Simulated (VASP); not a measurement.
# Co (I4_1/amd) in VASP: single point with PBE

Aim: the single point of Co with PBE.

Everything below comes from runs of VASP 6.6.1. Logs are shortened: lines on timing, memory, paths and dates and some standing lists are left out, and cuts for length are marked.

**1. The cell of the first run**

It takes space group I4_1/amd (No. 141, tetragonal). Conventional cell: a = 4.624 Å, b = 4.624 Å, c = 6.199 Å, α = 90.00°, β = 90.00°, γ = 90.00°. Co (site symmetry -4m2) has 16 Co at 2.60 to 2.78 Å within 3.4 Å. Within 3.0 Å of Co (site symmetry 2/m) lie 12 Co at 2.25 to 2.70 Å.

**2. Single point, PBE, collinear spin, ferromagnetic start (11.04 Å³/atom)**

INCAR reads:

```
PREC = Accurate
ENCUT = 520
EDIFF = 1E-6
ISMEAR = 0
SIGMA = 0.15
LREAL = False
LASPH = True
NELM = 150
ALGO = Fast
ISIF = 2
LWAVE = False
LCHARG = False
ISPIN = 2
MAGMOM = 2.05 2.05 1.96 1.96 1.96 1.96
LORBIT = 11
LMAXMIX = 4
GGA = PE
NBANDS = 40
KPAR = 4
```

KPOINTS reads:

```
Automatic mesh
0
Gamma
  12 12 12
```

POSCAR reads:

```
Co
1.0
    0.0000000000      3.2693894976      3.0993812437
    3.2693894976      0.0000000000      3.0993812437
    3.2693894976      3.2693894976      0.0000000000
Co
6
Direct
    0.2500000000      0.2500000000      0.2500000000
    0.0000000000      0.0000000000      0.0000000000
    0.6250000000      0.6250000000      0.1250000000
    0.6250000000      0.1250000000      0.6250000000
    0.1250000000      0.6250000000      0.6250000000
    0.6250000000      0.6250000000      0.6250000000
```

Potentials or basis: VASP PAW PBE potentials, release 64 (Co).

Run with:

```sh
$ cat potpaw_PBE.64/Co/POTCAR > POTCAR
$ mpirun -np 4 vasp_std > vasp.out
```

OUTCAR:

```text
PREC = Accurate
   ENCUT = 520
   EDIFF = 1E-6
   ISMEAR = 0
   LREAL = False
   LASPH = True
   NELM = 150
   ISIF = 2
   ISPIN = 2
   LORBIT = 11
   GGA = PE

 ion  position               nearest neighbor table
   1  0.250  0.250  0.250-   3 2.60   6 2.60   5 2.60   4 2.60   5 2.70   4 2.70   3 2.70   5 2.70
                             6 2.70   3 2.70   4 2.70   6 2.70   2 2.78   2 2.78   2 2.78   2 2.78
   2  0.000  0.000  0.000-   3 2.60   5 2.60   6 2.60   4 2.60   3 2.70   6 2.70   4 2.70   5 2.70
                             6 2.70   3 2.70   4 2.70   5 2.70   1 2.78   1 2.78   1 2.78   1 2.78
   3  0.625  0.625  0.125-   4 2.25   5 2.25   4 2.25   5 2.25   6 2.31   6 2.31   1 2.60   2 2.60
                             2 2.70   1 2.70   2 2.70   1 2.70
   4  0.625  0.125  0.625-   6 2.25   3 2.25   3 2.25   6 2.25   5 2.31   5 2.31   2 2.60   1 2.60
                             1 2.70   2 2.70   1 2.70   2 2.70
   5  0.125  0.625  0.625-   6 2.25   3 2.25   3 2.25   6 2.25   4 2.31   4 2.31   1 2.60   2 2.60
                             1 2.70   2 2.70   1 2.70   2 2.70
   6  0.625  0.625  0.625-   4 2.25   5 2.25   4 2.25   5 2.25   3 2.31   3 2.31   2 2.60   1 2.60
                             2 2.70   1 2.70   2 2.70   1 2.70

  LATTYP: Found a body centered tetragonal cell.
 ALAT       =     4.6236149682
 C/A-ratio  =     1.3406744571

  Lattice vectors:

 A1 = (   0.0000000000,  -3.2693894976,  -3.0993812437)
 A2 = (   0.0000000000,   3.2693894976,  -3.0993812437)
 A3 = (   3.2693894976,   0.0000000000,   3.0993812437)

Analysis of symmetry for initial positions (statically):
=====================================================================
 Subroutine PRICEL returns:
 Original cell was already a primitive cell.

 Routine SETGRP: Setting up the symmetry group for a
 body centered tetragonal supercell.

 Subroutine GETGRP returns: Found 16 space group operations
 (whereof  8 operations were pure point group operations)
 out of a pool of 16 trial point group operations.

The static configuration has the point symmetry D_2d.
 The point group associated with its full space group is D_4h.

Analysis of symmetry for dynamics (positions and initial velocities):
=====================================================================
 Subroutine PRICEL returns:
 Original cell was already a primitive cell.

 Routine SETGRP: Setting up the symmetry group for a
 body centered tetragonal supercell.

 Subroutine GETGRP returns: Found 16 space group operations
 (whereof  8 operations were pure point group operations)
 out of a pool of 16 trial point group operations.

The dynamic configuration has the point symmetry D_2d.
 The point group associated with its full space group is D_4h.

Analysis of structural, dynamic, and magnetic symmetry:
=====================================================================
 Subroutine PRICEL returns:
[... 166 lines left out ...]
  free energy    TOTEN  =       -40.95124257 eV

  energy without entropy =      -40.86921146  energy(sigma->0) =      -40.91022702

 E-fermi :  10.3362     XC(G=0): -13.2639

 val. band max:       10.3359383561   @ k =   0.4167   0.1667   0.0833
 cond. band min:      10.3383665156   @ k =  -0.3333   0.0833   0.3333
 fundamental gap:      0.0024281595
 Fermi energy:        10.3362054302

 spin component 1

 k-point     1 :       0.0000    0.0000    0.0000
  band No.  band energies     occupation
      1       1.1601      1.00000
      2       3.9255      1.00000
      3       5.1135      1.00000
      4       5.1135      1.00000
      5       5.1247      1.00000
      6       5.6849      1.00000
[... 997 lines left out ...]
     38      18.3991      0.00000
     39      19.0735      0.00000

 [... further k-points ...]

 spin component 2

 k-point     1 :       0.0000    0.0000    0.0000
  band No.  band energies     occupation
      1       1.2011      1.00000
      2       5.0639      1.00000
      3       6.2945      1.00000
      4       6.2945      1.00000
      5       6.3383      1.00000
      6       6.9221      1.00000
[... 997 lines left out ...]
     38      19.0401      0.00000
     39      19.7025      0.00000

 [... further k-points ...]

 [bands above 39 left out]

------------------------ aborting loop because EDIFF is reached ----------------------------------------

  FORCE on cell =-STRESS in cart. coord.  units (eV):
  Direction    XX          YY          ZZ          XY          YZ          ZX
  --------------------------------------------------------------------------------------
  -------------------------------------------------------------------------------------
  Total        2.1494545      2.1494545      5.5733178      0.0000000      0.0000000      0.0000000
  in kB       51.9757206     51.9757206    134.7677768      0.0000000      0.0000000      0.0000000
  external PRESSURE =      79.5730727 kB  Pullay stress =       0.0000000 kB

 VOLUME and BASIS-vectors are now :
 -----------------------------------------------------------------------------
  energy-cutoff  :      520.00
  volume of cell :       66.26
      direct lattice vectors                 reciprocal lattice vectors
     0.000000000  3.269389498  3.099381244    -0.152933751  0.152933751  0.161322522
     3.269389498  0.000000000  3.099381244     0.152933751 -0.152933751  0.161322522
     3.269389498  3.269389498  0.000000000     0.152933751  0.152933751 -0.161322522

 POSITION                                       TOTAL-FORCE (eV/Angst)
 -----------------------------------------------------------------------------------
      1.63469      1.63469      1.54969        -0.000000     -0.000000     -0.000000
      0.00000      0.00000      0.00000         0.000000      0.000000      0.000000
      2.45204      2.45204      3.87423        -0.000000      0.000000      0.000000
      2.45204      4.08674      2.32454        -0.000000      0.000000     -0.000000
      4.08674      2.45204      2.32454        -0.000000      0.000000     -0.000000
      4.08674      4.08674      3.87423        -0.000000      0.000000      0.000000
 -----------------------------------------------------------------------------------
    total drift:                                0.000000      0.000000      0.000000

  FREE ENERGIE OF THE ION-ELECTRON SYSTEM (eV)
  ---------------------------------------------------
  free  energy   TOTEN  =       -40.9512425726 eV

  energy  without entropy=      -40.8692114627  energy(sigma->0) =      -40.91022702

 total charge

# of ion       s       p       d       tot
------------------------------------------
    1        0.401   0.416   7.198   8.014
    2        0.401   0.416   7.198   8.014
    3        0.547   0.590   7.322   8.458
    4        0.547   0.590   7.322   8.458
    5        0.547   0.590   7.322   8.458
    6        0.547   0.590   7.322   8.458
--------------------------------------------------
tot          2.988   3.193  43.682  49.863

 magnetization (x)

# of ion       s       p       d       tot
------------------------------------------
    1       -0.007  -0.040   1.811   1.764
    2       -0.007  -0.040   1.811   1.764
    3       -0.010  -0.054   1.735   1.671
    4       -0.010  -0.054   1.735   1.671
    5       -0.010  -0.054   1.735   1.671
    6       -0.010  -0.054   1.735   1.671
--------------------------------------------------
tot         -0.053  -0.293  10.561  10.215
```

OSZICAR:

```text
N       E                     dE             d eps       ncg     rms          rms(c)
DAV:   1     0.401096089455E+03    0.40110E+03   -0.22743E+04 26128   0.181E+03
DAV:   2    -0.164760435980E+02   -0.41757E+03   -0.39405E+03 26080   0.357E+02
DAV:   3    -0.463610163096E+02   -0.29885E+02   -0.27098E+02 27512   0.132E+02
DAV:   4    -0.468417098319E+02   -0.48069E+00   -0.47985E+00 31344   0.175E+01
DAV:   5    -0.468636937361E+02   -0.21984E-01   -0.21982E-01 38584   0.260E+00    0.282E+01
RMM:   6    -0.577370520791E+02   -0.10873E+02   -0.67036E+01 27590   0.704E+01    0.483E+01
RMM:   7    -0.440303796791E+02    0.13707E+02   -0.15244E+01 26434   0.297E+01    0.316E+01
RMM:   8    -0.420081719255E+02    0.20222E+01   -0.44130E+00 26670   0.205E+01    0.174E+01
RMM:   9    -0.408985311260E+02    0.11096E+01   -0.44897E-01 27292   0.594E+00    0.409E+00
RMM:  10    -0.409680323710E+02   -0.69501E-01   -0.10672E-01 28560   0.229E+00    0.329E+00
RMM:  11    -0.409570745666E+02    0.10958E-01   -0.76577E-02 28486   0.150E+00    0.266E+00
RMM:  12    -0.409497042157E+02    0.73704E-02   -0.16897E-02 28913   0.113E+00    0.115E+00
RMM:  13    -0.409510719543E+02   -0.13677E-02   -0.63863E-03 30465   0.548E-01    0.253E-01
RMM:  14    -0.409511758058E+02   -0.10385E-03   -0.19578E-03 33431   0.244E-01    0.130E-01
RMM:  15    -0.409512325985E+02   -0.56793E-04   -0.44680E-04 35277   0.999E-02    0.444E-02
RMM:  16    -0.409512412179E+02   -0.86194E-05   -0.10579E-04 38564   0.440E-02    0.248E-02
RMM:  17    -0.409512421724E+02   -0.95449E-06   -0.12638E-05 31458   0.189E-02    0.131E-02
RMM:  18    -0.409512425726E+02   -0.40017E-06   -0.35335E-06 19061   0.103E-02
   1 F= -.40951243E+02 E0= -.40910227E+02  d E =-.820311E-01  mag=    10.1232
```

stdout:

```text
POSCAR found type information on POSCAR Co
 POSCAR found :  1 types and       6 ions
 scaLAPACK will be used
 LDA part: xc-table for (Slater+PW92), standard interpolation
 POSCAR, INCAR and KPOINTS ok, starting setup
 FFT: planning ... GRIDC
 FFT: planning ... GRID_SOFT
 FFT: planning ... GRID
 WAVECAR not read
 entering main loop
```

Run time: 13 min. Hardware: 4 MPI ranks of Oxide Virtual Turin-like, shared host; peak memory 0.64 GiB.

Results:

```
Free energy                                           : -40.9512 eV
Pressure                                              : 8.0 GPa
Net moment                                            : 10.12 μB per cell
Site moments                                          : Co +1.76, +1.67 (each value once) μB
Valence electrons inside the program's atomic spheres : Co 8.01, 8.46 (each value once)
```

Stress tensor (GPa, compression positive):
```
 5.20  0.00  0.00
 0.00  5.20  0.00
 0.00  0.00 13.48
```

Levels at points of the mesh, in eV from the Fermi level:
Spin up:
| k point | band 30 | band 31 | band 32 | band 33 | band 34 | band 35 |
| --- | --- | --- | --- | --- | --- | --- |
| (0.00, 0.00, 0.00) | -0.26 | -0.13 | 1.22 | 2.67 | 2.83 | 2.83 |
| (0.50, 0.00, 0.00) | -1.08 | -0.95 | -0.22 | 1.82 | 2.08 | 2.71 |
| (0.50, 0.50, 0.00) | -1.39 | -1.24 | -1.24 | 1.07 | 1.07 | 1.79 |
| (0.50, 0.00, 0.50) | -1.40 | -1.31 | -1.31 | 1.38 | 1.38 | 2.17 |
Spin down:
```
           k point  band 18  band 19  band 20  band 21  band 22  band 23  band 24  band 25  band 26  band 27
(0.00, 0.00, 0.00)    -0.82    -0.51    -0.48     0.06     0.25     0.25     0.60     0.60     0.69     0.82
(0.50, 0.00, 0.00)    -0.68    -0.54    -0.54    -0.37    -0.28    -0.15     0.08     0.16     0.30     0.39
(0.50, 0.50, 0.00)    -1.39    -0.44    -0.44    -0.30    -0.30    -0.17    -0.17     0.41     0.41     0.41
(0.50, 0.00, 0.50)    -1.48    -0.47    -0.47    -0.11    -0.11    -0.02    -0.02     0.40     0.40     0.41
```

Caveat: the stress differs along the axes, from 5 to 13 GPa.
